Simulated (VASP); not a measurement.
Runs of VASP 6.6.1 on Na. The cell holds a molecule in a box, 1 atom: a = 10.500 Å, b = 11.000 Å, c = 11.500 Å, α = 90.00°, β = 90.00°, γ = 90.00°. 

| level | cutoff (eV) | grid for exact exchange (PRECFOCK) | share of exact exchange | screening parameter | gap on the mesh (eV) | moment (μB) |
| --- | --- | --- | --- | --- | --- | --- |
| r2SCAN | 440 | - | - | - | 1.38 | 1.00 |
| HSE06+D3(BJ) | 400 | Normal | 0.25 | 0.2079 1/Å | 2.04 | 1.00 |
| r2SCAN+rVV10 | 440 | - | - | - | 1.37 | 1.00 |
| PBE+D3(BJ) | 400 | - | - | - | (b) | 1.00 |
| revPBE+D3(BJ) | 400 | - | - | - | (a) | 1.00 |

Alike in all rows: task single point; potentials or basis VASP PAW PBE potentials, release 64 (Na_pv); spin collinear; cell as given; k mesh 1 × 1 × 1; smearing gaussian 0.005 eV.

Q: Fill in the values left out.

A: (a) 1.42; (b) 1.63.

Time and hardware: 5 timed runs behind this took 2.5 to 22 min of wall time each (median 8.9 min), on one MPI rank of Intel Xeon (Emerald Rapids) or Intel Xeon 8481C. The hosts were shared with other jobs, which can slow a run.
